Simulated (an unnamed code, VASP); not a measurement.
## One calculation of CaInH3, two programs

```xyz
10
Lattice="4.8093 0.0000 0.0000 -2.4047 4.1650 0.0000 0.0000 0.0000 7.0105" Properties=species:S:1:pos:R:3 pbc="T T T"
Ca    0.0000    2.7767    5.2578
Ca    2.4047    1.3883    1.7526
In    0.0000    0.0000    0.0000
In    0.0000    0.0000    3.5052
H     2.4047    2.8203    5.2578
H     1.1645    0.6723    5.2578
H     3.6448    0.6723    5.2578
H     0.0000    1.3447    1.7526
H     1.2401    3.4927    1.7526
H    -1.2401    3.4927    1.7526
```

Alike in both runs: functional PBE; k mesh 12 × 12 × 6; occupations gaussian, width 0.1 eV; no spin polarisation.

The unnamed code relaxed the structure, and its values are those at the end. VASP's run is a single point on that final structure, the one shown.

|  | VASP | unnamed code |
| --- | --- | --- |
| version | VASP 6.6.1 | unnamed code |
| potentials or method | VASP PAW PBE potentials, release 64 (Ca_sv, In_d, H) | scalar-relativistic, plane waves, PAW |
| plane-wave cutoff (eV) | 500 | 420 |
| valence electrons in the cell | 52 | 52 |

```tsv
	VASP	unnamed code	unnamed code less VASP
gap on the k mesh at the Fermi level (eV)	none	none	-
pressure (GPa)	0.0	0.0	+0.04
```

A gap of «none» marks a metal or a gap that the smearing closes.

How long it took:

|  | unnamed code | VASP |
| --- | --- | --- |
| wall time | 68 s | not given |
| run on | 1 thread | 1 core |
| processor | Arm Neoverse V2 | Intel Xeon 6975P-C (Granite Rapids) |
| launch command | `dft run input.yaml --threads 1 --pin off --max-ram 2560MiB --backend cpu --events-out ev --progress --plain --runs-dir out` | `mpirun -np 1 vasp_std > vasp.out` |

Each run was timed once on a shared host, so it is rough. The unnamed code's time covers its whole relaxation, of 4 steps. The unnamed code was a development build.
